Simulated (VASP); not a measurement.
Wanted: the native input for a VASP 6.6.1 run.

| Quantity | Value |
| --- | --- |
| Task | single point |
| Functional | LDA |
| Potentials or basis | VASP PAW LDA potentials, release 64 (Al, Ga_d, N) |
| Cutoff | 600 eV |
| k mesh | 8 × 8 × 3, shifted |
| Occupations | gaussian, width 0.05 eV |
| Spin | no spin polarisation |
| Dipole correction | no |
| Further INCAR settings | ALGO = Normal; EDIFF = 1e-06; NBANDS = 36 |

The structure of AlGaN2 lies in POSCAR:

```
AlGaN2
1.0
   -3.1189806627      0.0000000000      0.0000000000
   -1.5594903314     -2.7011164878      0.0000000000
   -2.2525971453     -2.1008683794     10.1058717839
Al Ga N
2 2 4
Direct
   -0.1157277413     -0.2700313963      0.3471832238
   -0.2823944079     -0.6589202852      0.8471832238
    0.6346553961      0.5919737020      0.0960338117
    0.4679887294      0.2030848131      0.5960338117
    0.3653643751     -0.0363720136      0.9039068746
    0.5320310418      0.3525168753      0.4039068746
   -0.0536253650     -0.1251258516      0.1608760949
   -0.2202920316     -0.5140147405      0.6608760949
```

These files were run (other wordings do the same):

INCAR

```
ALGO     = Normal         # electronic algorithm
EDIFF    = 1E-6           # SCF threshold, eV
ENCUT    = 600            # plane-wave cutoff, eV
GGA      = CA             # functional
GGA_COMPAT= False        
ISIF     = 2              # what is computed and relaxed
ISMEAR   = 0              # smearing method
LASPH    = True           # aspherical terms in the spheres
LCHARG   = True           # write CHGCAR
LELF     = True           # ELF
LREAL    = False          # projectors in reciprocal space
LVHAR    = True         
LWAVE    = False          # write WAVECAR
NBANDS   = 36             # bands
NELM     = 120            # most SCF steps
PREC     = Accurate       # precision mode
SIGMA    = 0.05           # smearing width, eV
```

KPOINTS

```
Automatic mesh
0
Gamma
  8 8 3
  0.5 0.5 0.5
```

Potentials or basis: VASP PAW LDA potentials, release 64 (Al, Ga_d, N).

Launch:

```bash
$ cat potpaw_LDA.64/Al/POTCAR potpaw_LDA.64/Ga_d/POTCAR potpaw_LDA.64/N/POTCAR > POTCAR
$ mpirun -np 1 vasp_std > vasp.out
```

It gave:

```yaml
Pressure: -0.4 GPa
Largest_force: 1.535 eV/Å
Band_gap_on_the_k_mesh: 2.97 eV
```

Caveat: a shifted mesh leaves out Γ, where band edges can lie; forces of over 1 eV/Å act on the atoms, so gaps and moduli don't describe the material at rest.

Run time: 9.6 min on 1 thread of Oxide Virtual Turin-like Processor, with other jobs on the host, peak memory 0.38 GiB.
